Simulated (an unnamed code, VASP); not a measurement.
**PtSe2: VASP beside the unnamed code**

Contents of POSCAR:

```
PtSe2
1.0
    3.7398150361      0.0000000000      0.0000000000
   -1.8699075181      3.2387748267      0.0000000000
    0.0000000000      0.0000000000     30.0620632936
Pt Se
1 2
Direct
    0.0000000000      0.0000000000      0.2993806484
    0.3333333333      0.6666666667      0.3425724777
    0.6666666667      0.3333333333      0.2561888190
```

Contents of INCAR.step1:

```
PREC     = Accurate       # precision mode
ENCUT    = 520            # plane-wave cutoff, eV
ISMEAR   = 0              # smearing method
SIGMA    = 0.01           # smearing width, eV
LREAL    = False          # projectors in reciprocal space
LASPH    = True           # aspherical terms in the spheres
NELM     = 60             # most SCF steps
LDIPOL   = True         
IDIPOL   = 3            
DIPOL    = 0.5 0.5 0.299
NBANDS   = 18             # bands
GGA      = PE             # functional
ALGO     = Normal         # electronic algorithm
EDIFF    = 1E-4           # SCF threshold, eV
LWAVE    = True           # write WAVECAR
LCHARG   = False          # write CHGCAR
```

File INCAR.step2:

```
PREC     = Accurate       # precision mode
ENCUT    = 520            # plane-wave cutoff, eV
EDIFF    = 1E-6           # SCF threshold, eV
ISMEAR   = 0              # smearing method
SIGMA    = 0.01           # smearing width, eV
LREAL    = False          # projectors in reciprocal space
LASPH    = True           # aspherical terms in the spheres
NELM     = 60             # most SCF steps
ALGO     = Normal         # electronic algorithm
ISIF     = 2              # what is computed and relaxed
LWAVE    = False          # write WAVECAR
LCHARG   = False          # write CHGCAR
LDIPOL   = True         
IDIPOL   = 3            
DIPOL    = 0.5 0.5 0.299
METAGGA  = R2SCAN         # meta-GGA
LMIXTAU  = True         
NBANDS   = 18             # bands
ISTART   = 1
```

The input KPOINTS:

```
regular mesh
0
Gamma
  12 12 1
```

Input for the unnamed code:

```yaml
crystal:
  lattice:
    - [3.7398150361, 0.0, 0.0]
    - [-1.8699075181, 3.2387748267, 0.0]
    - [0.0, 0.0, 30.0620632936]
  atoms:
    - { symbol: Pt, position: [0.0, 0.0, 0.2993806484] }
    - { symbol: Se, position: [0.3333333333, 0.6666666667, 0.3425724777] }
    - { symbol: Se, position: [0.6666666667, 0.3333333333, 0.256188819] }
  periodic: [true, true, false]
kpoints:
  mp_grid: { grid: [12, 12, 1] }
  band_path:
    path:
      - [0.0, 0.0, 0.0]
      - [0.5, 0.0, 0.0]
      - [0.3333333333, 0.3333333333, 0.0]
      - [0.2, 0.0, 0.0]
      - [0.148438, 0.148438, 0.0]
      - [0.0, 0.231771, 0.0]
    npoints: 1
hamiltonian:
  xc: r2scan
scf:
  occupations: { method: fixed }
  n_extra_bands: 4
output:
  forces: true
  stress: true
  eigenvalues: true
```

Change from the starting cell: hydrostatic strain +1.0%.

Alike in both runs: task single point; functional r2SCAN; k mesh 12 × 12 × 1; no spin polarisation.

|  | VASP | unnamed code |
| --- | --- | --- |
| version | VASP 6.6.1 | unnamed code |
| potentials or method | VASP PAW PBE potentials, release 64 (Pt, Se) | plane waves, PAW |
| plane-wave cutoff (eV) | 520 | 500 |
| occupations | gaussian, width 0.01 eV | fixed |
| valence electrons in the cell | 22 | 50 |

|  | VASP | unnamed code | unnamed code less VASP |
| --- | --- | --- | --- |
| gap on the k mesh at the Fermi level (eV) | 1.63 | 1.64 | +0.013 |
| rms of the force components (eV/Å) | 0.005 | 0.001 | -0.0035 |

VASP's potentials were made for PBE, not for r2SCAN. Atom by atom the forces differ by 0.004 eV/Å (rms over components). VASP's potentials hold 22 valence electrons a cell and the unnamed code's 50, so a difference there can come from the potentials and not from the codes.

Spin-orbit coupling is off throughout.

Run times:

|  | VASP | unnamed code |
| --- | --- | --- |
| wall time | not given | 12 s |
| run on | 1 core | 2 threads |
| processor | AMD EPYC 9R45 (Zen 5) | AMD EPYC 7R13 (Zen 3) |
| launch command | `mpirun -np 1 vasp_std > vasp.out` | `dft run input.yaml --threads 2 --pin off --max-ram 20275MiB --backend cpu --events-out ev --progress --plain --runs-dir out` |

Each run was timed once on a host shared with other jobs, which can slow it. A run may also have computed things that aren't shown. The unnamed code was a development build. These times show the scale of the cost.
